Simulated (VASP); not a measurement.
# CoSi (P2_13) in VASP: notebook, part 2 of 2

VASP 6.6.1. The steps go on from the part before.

### Step 3. Single point, LDA

The input, INCAR:

```
ALGO = Normal
EDIFF = 1E-6
ENCUT = 600
GGA = CA
GGA_COMPAT = F
ISIF = 2
ISMEAR = -1
LASPH = T
LCHARG = T
LELF = T
LREAL = F
LVHAR = T
LWAVE = F
NBANDS = 36
NELM = 120
PREC = Accurate
SIGMA = 0.15
```

The input, KPOINTS:

```
k-points
0
Gamma
  8 8 8
```

The input, POSCAR:

```
CoSi
1.0
    4.3526009688      0.0000000000      0.0000000000
    0.0000000000      4.3526009688      0.0000000000
    0.0000000000      0.0000000000      4.3526009688
Co Si
4 4
Direct
    0.8545747939      0.6454252061      0.3545747939
    0.6454252061      0.3545747939      0.8545747939
    0.3545747939      0.8545747939      0.6454252061
    0.1454252061      0.1454252061      0.1454252061
    0.1569456148      0.3430543852      0.6569456148
    0.3430543852      0.6569456148      0.1569456148
    0.6569456148      0.1569456148      0.3430543852
    0.8430543852      0.8430543852      0.8430543852
```

Potentials or basis: VASP PAW LDA potentials, release 64 (Co, Si).

Launch:

```bash
$ cat potpaw_LDA.64/Co/POTCAR potpaw_LDA.64/Si/POTCAR > POTCAR
$ mpirun -np 1 vasp_std > vasp.out
```

OUTCAR:

```text
EDIFF = 1E-6
   ENCUT = 600
   GGA = CA
   ISIF = 2
   ISMEAR = -1
   LASPH = T
   LREAL = F
   NELM = 120
   PREC = Accurate

 ion  position               nearest neighbor table
   1  0.855  0.645  0.355-   5 2.28   7 2.29   6 2.29   8 2.29   6 2.39   8 2.39   7 2.39   2 2.68
                             2 2.68   3 2.68   4 2.68   3 2.68   4 2.68
   2  0.645  0.355  0.855-   6 2.28   8 2.29   7 2.29   5 2.29   5 2.39   7 2.39   8 2.39   1 2.68
                             1 2.68   3 2.68   3 2.68   4 2.68   4 2.68
   3  0.355  0.855  0.645-   7 2.28   5 2.29   6 2.29   8 2.29   8 2.39   5 2.39   6 2.39   1 2.68
                             4 2.68   2 2.68   2 2.68   1 2.68   4 2.68
   4  0.145  0.145  0.145-   8 2.28   6 2.29   7 2.29   5 2.29   7 2.39   6 2.39   5 2.39   2 2.68
                             3 2.68   1 2.68   3 2.68   1 2.68   2 2.68
   5  0.157  0.343  0.657-   1 2.28   3 2.29   2 2.29   4 2.29   2 2.39   4 2.39   3 2.39   8 2.69
                             6 2.69   6 2.69   8 2.69   7 2.69   7 2.69
   6  0.343  0.657  0.157-   2 2.28   4 2.29   3 2.29   1 2.29   1 2.39   3 2.39   4 2.39   8 2.69
                             5 2.69   5 2.69   7 2.69   7 2.69   8 2.69
[... 212 lines left out ...]
      3       4.4278      2.00000
      4       4.4278      2.00000
      5       7.1180      2.00000
      6       7.1180      2.00000
[... 925 lines left out ...]
     35      17.8718      0.00000
     36      18.7668      0.00000

 [... further k-points ...]

------------------------ aborting loop because EDIFF is reached ----------------------------------------

  FORCE on cell =-STRESS in cart. coord.  units (eV):
  Direction    XX          YY          ZZ          XY          YZ          ZX
  --------------------------------------------------------------------------------------
  -------------------------------------------------------------------------------------
  Total        0.1724531      0.1724531      0.1724531      0.0000000      0.0000000      0.0000000
  in kB        3.3506958      3.3506958      3.3506958      0.0000000      0.0000000      0.0000000
  external PRESSURE =       3.3506958 kB  Pullay stress =       0.0000000 kB

 VOLUME and BASIS-vectors are now :
 -----------------------------------------------------------------------------
  energy-cutoff  :      600.00
  volume of cell :       82.46
      direct lattice vectors                 reciprocal lattice vectors
     4.352600969  0.000000000  0.000000000     0.229747686  0.000000000  0.000000000
     0.000000000  4.352600969  0.000000000     0.000000000  0.229747686  0.000000000
     0.000000000  0.000000000  4.352600969     0.000000000  0.000000000  0.229747686

 POSITION                                       TOTAL-FORCE (eV/Angst)
 -----------------------------------------------------------------------------------
      3.71962      2.80928      1.54332        -0.006005      0.006005     -0.006005
      2.80928      1.54332      3.71962         0.006005     -0.006005     -0.006005
      1.54332      3.71962      2.80928        -0.006005     -0.006005      0.006005
      0.63298      0.63298      0.63298         0.006005      0.006005      0.006005
      0.68312      1.49318      2.85942        -0.003066      0.003066     -0.003066
      1.49318      2.85942      0.68312         0.003066     -0.003066     -0.003066
      2.85942      0.68312      1.49318        -0.003066     -0.003066      0.003066
      3.66948      3.66948      3.66948         0.003066      0.003066      0.003066
 -----------------------------------------------------------------------------------
    total drift:                                0.000000      0.000000      0.000000

  FREE ENERGIE OF THE ION-ELECTRON SYSTEM (eV)
  ---------------------------------------------------
  free  energy   TOTEN  =       -62.7180700773 eV

  energy  without entropy=      -62.5264647455  energy(sigma->0) =      -62.62226741
```

OSZICAR:

```text
N       E                     dE             d eps       ncg     rms          rms(c)
DAV:   1     0.381224316569E+03    0.38122E+03   -0.24282E+04  3240   0.189E+03
DAV:   2    -0.342139639596E+02   -0.41544E+03   -0.39681E+03  3240   0.390E+02
DAV:   3    -0.670766520972E+02   -0.32863E+02   -0.31326E+02  3500   0.132E+02
DAV:   4    -0.684806798798E+02   -0.14040E+01   -0.13849E+01  4180   0.250E+01
DAV:   5    -0.685332268203E+02   -0.52547E-01   -0.52491E-01  4260   0.462E+00    0.292E+01
DAV:   6    -0.729033563228E+02   -0.43701E+01   -0.98886E+01  4280   0.131E+02    0.252E+01
DAV:   7    -0.627559398807E+02    0.10147E+02   -0.42987E+01  3800   0.959E+01    0.822E+00
DAV:   8    -0.628254073259E+02   -0.69467E-01   -0.36722E+00  3676   0.105E+01    0.303E+00
DAV:   9    -0.627235418674E+02    0.10187E+00   -0.24610E-01  4776   0.616E+00    0.994E-01
DAV:  10    -0.627203387283E+02    0.32031E-02   -0.19467E-02  3824   0.906E-01    0.451E-01
DAV:  11    -0.627181056525E+02    0.22331E-02   -0.30872E-03  5440   0.647E-01    0.965E-02
DAV:  12    -0.627180777570E+02    0.27896E-04   -0.30197E-04  4804   0.165E-01    0.508E-02
DAV:  13    -0.627180743920E+02    0.33650E-05   -0.72074E-05  5076   0.540E-02    0.250E-02
DAV:  14    -0.627180700492E+02    0.43428E-05   -0.16998E-05  4800   0.415E-02    0.644E-03
DAV:  15    -0.627180700773E+02   -0.28177E-07   -0.78764E-07  1876   0.747E-03
   1 F= -.62718070E+02 E0= -.62622267E+02  d E =-.191605E+00
```

It took 4.4 min on 1 thread of Intel Xeon 8259CL, shared host; peak memory 0.26 GiB.

Results:

```
Free energy            : -62.7181 eV
Pressure               : 0.3 GPa
Largest force          : 0.010 eV/Å
Band gap on the k mesh : zero (bands 26 and 27 overlap by 0.24 eV)
```

Forces on the atoms (eV/Å):
```
Co  -0.006  0.006 -0.006
Co   0.006 -0.006 -0.006
Co  -0.006 -0.006  0.006
Co   0.006  0.006  0.006
Si  -0.003  0.003 -0.003
Si   0.003 -0.003 -0.003
Si  -0.003 -0.003  0.003
Si   0.003  0.003  0.003
```

Spin polarisation is off, so any magnetic state and its effect on volume and gap are missing.
